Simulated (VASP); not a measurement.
Wanted: the native input for a VASP 6.6.1 run.

```
Task                   : single point
Functional             : PBE
Potentials or basis    : VASP PAW PBE potentials, release 64 (Mg)
Cutoff                 : 520 eV
k mesh                 : 12 × 12 × 1
Occupations            : fermi-dirac, width 0.05 eV
Spin                   : no spin polarisation
Dipole correction      : yes
Electric field (eV/Å)  : -0.1 eV/Å
Further INCAR settings : ALGO = Normal; EDIFF = 1e-06; NBANDS = 10; NELMDL = -8; EFIELD = -0.1
```

The structure of Mg lies in POSCAR:

```
Mg
1.0
    3.1998719896      0.0000000000      0.0000000000
   -1.5999359948      2.7711704319      0.0000000000
    0.0000000000      0.0000000000     21.1784000000
Mg
3
Direct
    0.0000000000      0.0000000000      0.3757056535
    0.3333333333      0.6666666667      0.5000000010
    0.0000000000      0.0000000000      0.6242943455
```

These files were run (other wordings do the same):

INCAR

```
ALGO = Normal
DIPOL = 0.5 0.5 0.500
EDIFF = 1E-6
EFIELD = -0.1
ENCUT = 520
GGA = PE
GGA_COMPAT = False
IDIPOL = 3
ISIF = 2
ISMEAR = -1
LASPH = True
LCHARG = False
LDIPOL = True
LREAL = False
LWAVE = False
NBANDS = 10
NELM = 120
NELMDL = -8
PREC = Accurate
SIGMA = 0.05
```

KPOINTS

```
k-points
0
Gamma
  12 12 1
```

Potentials or basis: VASP PAW PBE potentials, release 64 (Mg).

Run with:

```sh
$ cat potpaw_PBE.64/Mg/POTCAR > POTCAR
$ mpirun -np 1 vasp_std > vasp.out
```

Results of the run:

```json
{
  "Largest force": "0.003 eV/Å",
  "Band gap on the k mesh": "zero (bands 3 and 4 overlap by 1.20 eV)"
}
```

Run time: 55 s on 1 thread of Intel Xeon 8481C (shared host), peak memory 0.29 GiB.
